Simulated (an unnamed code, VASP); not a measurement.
# CO: VASP beside the unnamed code

```
CELL_PARAMETERS angstrom
5.96381 0.00000 0.00000
0.00000 5.96381 0.00000
0.00000 0.00000 5.96381
ATOMIC_POSITIONS crystal
C 0.95916 0.95916 0.95916
C 0.54084 0.04084 0.45916
C 0.45916 0.54084 0.04084
C 0.04084 0.45916 0.54084
O 0.06982 0.06982 0.06982
O 0.43018 0.93018 0.56982
O 0.56982 0.43018 0.93018
O 0.93018 0.56982 0.43018
```

Alike in both runs: task relaxation of cell and atoms; functional PBE; dispersion D3(BJ); k mesh 4 × 4 × 4; no spin polarisation.

|  | VASP | unnamed code |
| --- | --- | --- |
| version | VASP 6.6.1 | unnamed code |
| potentials or method | VASP PAW PBE potentials, release 64 (C, O), cutoff 600 eV | scalar-relativistic, plane waves, PAW |
| occupations | gaussian, width 0.01 eV | fixed |
| valence electrons in the cell | 40 | 40 |

|  | VASP | unnamed code | unnamed code less VASP |
| --- | --- | --- | --- |
| gap on the k mesh at the Fermi level, each at its own relaxed structure (eV) | 5.86 | 6.01 | +0.150 |
| relaxed volume (Å³/atom) | 20.98 | 22.38 | +1.404 |
| relaxed length of the cell vector where the two differ most in proportion (Å) | 5.516 | 5.636 | +0.1204 |

One of these differences is far larger than is usual between the two programs; its cause wasn't traced.

Noted on VASP's run: the standard files for N, O and F lose accuracy on very short bonds; the volume moved by over 15 %.

Run times:

|  | VASP | unnamed code |
| --- | --- | --- |
| wall time | not given | 12 s |
| run on | 1 core | 8 threads |
| processor | Intel Xeon Platinum 8375C (Ice Lake) | Intel Xeon |
| launch command | `mpirun -np 1 vasp_std > vasp.out` | `dft run input.yaml --threads 8 --pin off --max-ram 16384MiB --backend cpu --events-out ev --progress --plain --runs-dir out` |

Each run was timed once on a host shared with other jobs, which can slow it. The unnamed code's time covers its whole relaxation, of 8 steps. The unnamed code was a development build.
